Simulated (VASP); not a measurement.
# LiF (Fm-3m) in VASP: a series of runs, part 3 of 3

VASP 6.6.1. Earlier steps stand in the parts before.

**6. Elastic constants, LDA**

This run uses another cell than the first one, of 7.09 Å³/atom, 0.950 times its volume.

INCAR reads:

```
  PREC = Accurate
  ENCUT = 600
  EDIFF = 1E-8
  ISMEAR = 0
  SIGMA = 0.01
  LREAL = False
  LASPH = True
  NELM = 80
  ALGO = Normal
  ISIF = 3
  LWAVE = False
  LCHARG = False
  IBRION = 6
  NFREE = 2
  POTIM = 0.015
  NSW = 1
```

KPOINTS reads:

```
regular mesh
0
Gamma
  10 10 10
```

POSCAR reads:

```
LiF
1.0
    0.0000000000      1.9211150754      1.9211150754
    1.9211150754      0.0000000000      1.9211150754
    1.9211150754      1.9211150754      0.0000000000
Li F
1 1
Direct
    0.0000000000      0.0000000000      0.0000000000
    0.5000000000      0.5000000000      0.5000000000
```

Potentials or basis: VASP PAW LDA potentials, release 64 (Li_sv, F).

Started as:

```
cat potpaw_LDA.64/Li_sv/POTCAR potpaw_LDA.64/F/POTCAR > POTCAR
mpirun -np 1 vasp_std > vasp.out
```

OUTCAR:

```text
PREC = Accurate
   ENCUT = 600
   EDIFF = 1E-8
   ISMEAR = 0
   LREAL = False
   LASPH = True
   NELM = 80
   ISIF = 3
   IBRION = 6
   NFREE = 2
   POTIM = 0.015
   NSW = 1

 ion  position               nearest neighbor table
   1  0.000  0.000  0.000-   2 1.92   2 1.92   2 1.92   2 1.92   2 1.92   2 1.92
   2  0.500  0.500  0.500-   1 1.92   1 1.92   1 1.92   1 1.92   1 1.92   1 1.92

[... 738 lines left out ...]
      0.000000  0.000000  0.000000     0.854827   -0.000000    0.000000
      1.921115  1.921115  1.921115    -0.518913    0.000000    0.000000
[... 21 lines left out ...]
   6 f/i=    0.003447 THz     0.021655 2PiTHz    0.114963 cm-1     0.014254 meV
             X         Y         Z           dx          dy          dz
      0.000000  0.000000  0.000000     0.406754   -0.322055   -0.010103
      1.921115  1.921115  1.921115     0.670064   -0.530535   -0.016643

--------------------------------------------------------------------------------------------------------

 ELASTIC MODULI CONTR FROM IONIC RELAXATION (kBar)
 Direction    XX          YY          ZZ          XY          YZ          ZX
 --------------------------------------------------------------------------------
 XX           0.0000      0.0000      0.0000      0.0000      0.0000      0.0000
 YY           0.0000      0.0000      0.0000      0.0000      0.0000      0.0000
 ZZ           0.0000      0.0000      0.0000      0.0000      0.0000      0.0000
 XY           0.0000      0.0000      0.0000      0.0000      0.0000      0.0000
 YZ           0.0000      0.0000      0.0000      0.0000      0.0000      0.0000
 ZX           0.0000      0.0000      0.0000      0.0000      0.0000      0.0000
 --------------------------------------------------------------------------------

 TOTAL ELASTIC MODULI (kBar)
 Direction    XX          YY          ZZ          XY          YZ          ZX
 --------------------------------------------------------------------------------
 XX        1951.8996    520.8758    520.8758      0.0000      0.0000      0.0000
 YY         520.8758   1951.8996    520.8758      0.0000      0.0000      0.0000
 ZZ         520.8758    520.8758   1951.8996      0.0000      0.0000      0.0000
 XY           0.0000      0.0000      0.0000    726.5649     -0.0000      0.0000
 YZ           0.0000      0.0000      0.0000     -0.0000    726.5649      0.0000
 ZX           0.0000      0.0000      0.0000      0.0000      0.0000    726.5649
 --------------------------------------------------------------------------------
```

stdout:

```text
POSCAR found type information on POSCAR LiF
 POSCAR found :  2 types and       2 ions
 scaLAPACK will be used
 LDA part: xc-table for (Slater(with rela. corr.)+CA(PZ))
 , standard interpolation
 POSCAR, INCAR and KPOINTS ok, starting setup
 FFT: planning ... GRIDC
 FFT: planning ... GRID_SOFT
 FFT: planning ... GRID
 WAVECAR not read
 entering main loop
 Found     2 degrees of freedom:
 Adding 6 more for cell shape distortion
 Finite differences POTIM= 0.01500 DOF=   8
 bond charge predicted
 Finite differences progress:
 bond charge predicted
 Finite differences progress:
 bond charge predicted
 Finite differences progress:
 bond charge predicted
 Finite differences progress:
 bond charge predicted
 Finite differences progress:
 bond charge predicted
 Finite differences progress:
 bond charge predicted
 Finite differences progress:
 bond charge predicted
 Finite differences progress:
 bond charge predicted
 Finite differences progress:
 bond charge predicted
 Finite differences progress:
 bond charge predicted
 Finite differences progress:
 bond charge predicted
 Finite differences progress:
 bond charge predicted
 Finite differences progress:
 bond charge predicted
 Finite differences progress:
 bond charge predicted
 Finite differences progress:
 bond charge predicted
 Finite differences progress:
```

Wall time 91 s (1 thread of Intel Xeon 6975P-C (Granite Rapids), shared host); peak memory 0.19 GiB.

What came out:

| Property | Result |
| --- | --- |
| Elastic constants C11, C12, C44 | 200, 56, 73 GPa |
| Voigt bulk modulus | 104 GPa |
| Highest phonon frequency at Γ, LO-TO splitting left out | 389 cm⁻¹ |

Phonon frequencies in cm⁻¹ (negative: imaginary):
```csv
q point,frequencies
"(0.000, 0.000, 0.000)",0 0 0 389 389 389
```

Elastic tensor in Voigt notation (GPa, in the Cartesian axes of the cell as first typed):
```
200  56  56   0   0   0
 56 200  56   0   0   0
 56  56 200   0   0   0
  0   0   0  73   0   0
  0   0   0   0  73   0
  0   0   0   0   0  73
```

Clamped-ion elastic tensor (GPa):
```
200  56  56   0   0   0
 56 200  56   0   0   0
 56  56 200   0   0   0
  0   0   0  73   0   0
  0   0   0   0  73   0
  0   0   0   0   0  73
```

On the elastic constants: the cell is under a pressure of 4.4 GPa, the mean of the first three numbers on OUTCAR's first "in kB" line. By convention, VASP's IBRION = 6 tables give the curvature of the energy in logarithmic strain, while the moduli and stability follow from the slopes of stress against strain. In a stressed cell the two differ by the pressure in the nine constants of the upper-left block (C11, C12, …, C33). So 4.4 GPa was added to those nine, and the others, such as C44, are unchanged. That makes C11 200 GPa in place of 195, and the Voigt bulk modulus 104 GPa in place of 100. The table in the OUTCAR excerpt is as VASP printed it.

Caveat: the cell is under stress, which shifts elastic constants; the cutoff is under 1.25 times the usual one of these potentials, so pressure, stress and relaxed cells hold a basis-set (Pulay) error.
